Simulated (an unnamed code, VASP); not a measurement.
F in VASP and in the unnamed code

The input INCAR:

```
  PREC = Accurate
  ENCUT = 520
  EDIFF = 1E-6
  ISMEAR = -1
  SIGMA = 0.05
  LREAL = F
  LASPH = T
  NELM = 60
  ALGO = Normal
  ISIF = 2
  LWAVE = F
  LCHARG = F
  GGA = CA
  NBANDS = 22
```

The input KPOINTS:

```
regular mesh
0
Gamma
  11 11 5
```

File POSCAR:

```
F
1.0
    2.3745292719     -1.4831653099      0.2438363588
    2.3745292719      1.4831653099      0.2438363588
   -0.6941828868      0.0000000000      5.9089006546
F
4
Direct
    0.8967117595      0.6044793703      0.1022110163
    0.3955206297      0.1032882405      0.3977889837
    0.1032882405      0.3955206297      0.8977889837
    0.6044793703      0.8967117595      0.6022110163
```

Input for the unnamed code:

```yaml
crystal:
  lattice:
    - [2.3745292719, -1.4831653099, 0.2438363588]
    - [2.3745292719, 1.4831653099, 0.2438363588]
    - [-0.6941828868, 0.0, 5.9089006546]
  atoms:
    - { symbol: F, position: [0.8967117595, 0.6044793703, 0.1022110163] }
    - { symbol: F, position: [0.3955206297, 0.1032882405, 0.3977889837] }
    - { symbol: F, position: [0.1032882405, 0.3955206297, 0.8977889837] }
    - { symbol: F, position: [0.6044793703, 0.8967117595, 0.6022110163] }
hamiltonian:
  xc: lda
  pseudopotentials:
    kind: paw
    paw:
      F: "pseudopotentials/F.paw"
basis:
  ecutwfc: 420
  fft_grid_basis: typed
kpoints:
  mp_grid: { grid: [11, 11, 5], shift: [0, 0, 0] }
magnetization:
  spin_polarized: false
scf:
  occupations: { method: fermi_dirac, width: 0.05 }
output:
  stress: true
```

Alike in both runs: task single point; functional LDA; k mesh 11 × 11 × 5; occupations fermi-dirac, width 0.05 eV; no spin polarisation.

|  | VASP | unnamed code |
| --- | --- | --- |
| version | VASP 6.6.1 | unnamed code |
| potentials or method | VASP PAW LDA potentials, release 64 (F), cutoff 520 eV | plane waves (420 eV) with PAW, scalar-relativistic |
| valence electrons in the cell | 28 | 28 |

|  | VASP | unnamed code | unnamed code less VASP |
| --- | --- | --- | --- |
| pressure (GPa) | 9.1 | 7.7 | -1.45 |
| traceless stress, the component that is largest in VASP (GPa) | 11.29 | 8.13 | -3.163 |

LDA's correlation is that of Perdew and Zunger in VASP and of Perdew and Wang (1992) in the unnamed code.
